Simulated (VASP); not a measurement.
Write the native input for VASP 6.6.1 that does the following.

```yaml
Task: single point
Functional: PBEsol
Potentials_or_basis: VASP PAW PBE potentials, release 64 (Hf_pv, S, Te)
Cutoff: 400 eV
k_mesh: 12 × 12 × 1
Occupations: gaussian, width 0.01 eV
Spin: no spin polarisation
Dipole_correction: yes
Further_INCAR_settings: ALGO = Normal; EDIFF = 1e-06; NBANDS = 18; NELMDL = -8
```

The structure of HfTeS lies in POSCAR:

```
HfTeS
1.0
    3.7226339631      0.0000000000      0.0000000000
   -1.8613169815      3.2238955810      0.0000000000
    0.0000000000      0.0000000000     31.4195470384
Hf S Te
1 1 1
Direct
    0.3333333333      0.6666666667      0.2926244316
    0.6666666667      0.3333333333      0.3367485696
    0.6666666667      0.3333333333      0.2299646579
```

These files were run (other wordings do the same):

INCAR

```
  PREC = Accurate
  ENCUT = 400
  EDIFF = 1E-6
  ISMEAR = 0
  SIGMA = 0.01
  LREAL = False
  LASPH = True
  NELM = 120
  ALGO = Normal
  ISIF = 2
  LWAVE = False
  LCHARG = True
  LDIPOL = True
  IDIPOL = 3
  DIPOL = 0.5 0.5 0.286
  GGA = PS
  LELF = True
  LVHAR = True
  LVACPOTAV = True
  NBANDS = 18
  GGA_COMPAT = False
  NELMDL = -8
```

KPOINTS

```
Automatic mesh
0
Gamma
  12 12 1
```

Potentials or basis: VASP PAW PBE potentials, release 64 (Hf_pv, S, Te).

The run is started by

```console
$ cat potpaw_PBE.64/Hf_pv/POTCAR potpaw_PBE.64/S/POTCAR potpaw_PBE.64/Te/POTCAR > POTCAR
$ mpirun -np 1 vasp_std > vasp.out
```

Results of the run:

The largest force is 0.251 eV/Å. The band gap on the k mesh is 0.19 eV (least direct gap 0.71 eV).

Caveat: semilocal functionals underestimate gaps, and a narrow one can read as zero; the PAW data sets were made with another functional, which shifts forces and pressure a little; spin-orbit coupling is left out, which moves the levels of the heavy elements.

Wall time 2.2 min on 1 thread of Intel Xeon 8481C, with other jobs on the host, peak memory 0.38 GiB.
